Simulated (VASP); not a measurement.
Crystal: Cd.

```
Cd
1.0
    -1.67189    1.67189    1.67189
     1.67189   -1.67189    1.67189
     1.67189    1.67189   -1.67189
Cd
1
Direct
  0.00000 0.00000 0.00000
```

This isn't the form of Cd at room conditions, which is hcp.

Base run:

```yaml
Program: VASP 6.6.1
Functional: PBE
Potentials_or_basis: VASP PAW PBE potentials, release 64 (Cd)
Cutoff: 520 eV
k_mesh: 15 × 15 × 15
Occupations: fermi-dirac, width 0.1 eV
Spin: no spin polarisation
```

Its results: band gap on the k mesh zero (bands 6 and 7 overlap by 3.57 eV); pressure 16.9 GPa.

**Question.** The run is repeated on the same cell with these changes: functional from PBE to LDA; potentials or basis from VASP PAW PBE potentials, release 64 (Cd) to VASP PAW LDA potentials, release 64 (Cd). What comes out?

**Answer.** Band gap on the k mesh zero (bands 6 and 7 overlap by 3.53 eV); pressure 7.6 GPa.

Caveats: the cell stands under pressure.

Wall time of the runs: LDA single point, 8.6 s; PBE single point, 9.4 s. They ran on one MPI rank of Intel Xeon Platinum 8488C (Sapphire Rapids). Launch command: `mpirun -np 1 vasp_std > vasp.out`. Each time covers all that its run computed. The hosts were shared, so the times are rough.
